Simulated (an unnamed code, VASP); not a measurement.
Two plane-wave programs on Ge4P

Contents of INCAR:

```
SYSTEM = Ge4P
PREC     = Accurate       ! precision mode
ENCUT    = 600            ! plane-wave cutoff, eV
EDIFF    = 1E-6           ! SCF threshold, eV
ISMEAR   = 0              ! smearing method
SIGMA    = 0.1            ! smearing width, eV
LREAL    = .FALSE.        ! projectors in reciprocal space
LASPH    = .TRUE.         ! aspherical terms in the spheres
NELM     = 100            ! most SCF steps
ALGO     = Normal         ! electronic algorithm
ISIF     = 3              ! what is computed and relaxed
LWAVE    = .FALSE.        ! write WAVECAR
LCHARG   = .FALSE.        ! write CHGCAR
GGA      = PE             ! functional
IBRION   = 2              ! ionic algorithm
NSW      = 90             ! ionic steps
EDIFFG   = -0.04          ! ionic threshold
```

File KPOINTS:

```
Automatic mesh
0
G
  6 6 4
  0 0 0
```

Contents of POSCAR:

```
Ge4P
1.0
    4.6311872600      0.0000000000      0.0000000000
   -2.3155936300      4.0107258200      0.0000000000
    0.0000000000      0.0000000000      5.4371207000
Ge P
4 1
Direct
    0.5000000000      0.0000000000      0.5000000000
    0.0000000000      0.5000000000      0.5000000000
    0.5000000000      0.5000000000      0.5000000000
    0.0000000000      0.0000000000      0.5000000000
    0.0000000000      0.0000000000      0.0000000000
```

Input for the unnamed code:

```yaml
crystal:
  lattice:
    - [4.63118726, 0.0, 0.0]
    - [-2.31559363, 4.01072582, 0.0]
    - [0.0, 0.0, 5.4371207]
  atoms:
    - { symbol: Ge, position: [0.5, 0.0, 0.5] }
    - { symbol: Ge, position: [0.0, 0.5, 0.5] }
    - { symbol: Ge, position: [0.5, 0.5, 0.5] }
    - { symbol: Ge, position: [0.0, 0.0, 0.5] }
    - { symbol: P, position: [0.0, 0.0, 0.0] }
basis:
  ecutwfc: 420
kpoints:
  mp_grid: { grid: [6, 6, 4] }
hamiltonian:
  xc: pbe
scf:
  occupations: { method: gaussian, width: 0.1 }
  lower_state_search: "off"
output:
  forces: true
  stress: true
  eigenvalues: true
relax:
  adjacent_minimum: "off"
  f_tol: 0.04
  max_steps: 70
  cell: { stress_tol: 0.4 }
```

Alike in both runs: task relaxation of cell and atoms; functional PBE; k mesh 6 × 6 × 4; occupations gaussian, width 0.1 eV; no spin polarisation.

|  | VASP | unnamed code |
| --- | --- | --- |
| version | VASP 6.6.1 | unnamed code |
| potentials or method | VASP PAW PBE potentials, release 64 (Ge_d, P), cutoff 600 eV | scalar-relativistic, plane waves, PAW |
| valence electrons in the cell | 61 | 61 |

The unnamed code gave:

| Item | Value |
| --- | --- |
| gap on the k mesh at the Fermi level, each at its own relaxed structure (eV) | none |
| relaxed volume (Å³/atom) | 26.11 |
| relaxed cell length with the largest relative difference (Å) | 5.619 |

Task: Estimate VASP's values.

Result: gap on the k mesh at the Fermi level, each at its own relaxed structure (eV): none; relaxed volume (Å³/atom): 26.03; relaxed cell length with the largest relative difference (Å): 5.607.

A gap of «none» marks a metal or a gap that the smearing closes.

Noted on VASP's run: the volume moved by over 15 %.

Run times:

|  | unnamed code | VASP |
| --- | --- | --- |
| wall time | 103 s | not given |
| run on | 1 thread | 1 core |
| processor | AMD EPYC (Zen 3) | Intel Xeon 6975P-C (Granite Rapids) |
| launch command | `dft run input.yaml --threads 1 --pin off --max-ram 2560MiB --backend cpu --events-out ev --progress --plain --runs-dir out` | `mpirun -np 1 vasp_std > vasp.out` |

Each time is that of a single run on a host shared with other jobs, which can slow it. The unnamed code's time covers its whole relaxation, of 11 steps. The unnamed code was a development build. These times show the scale of the cost.
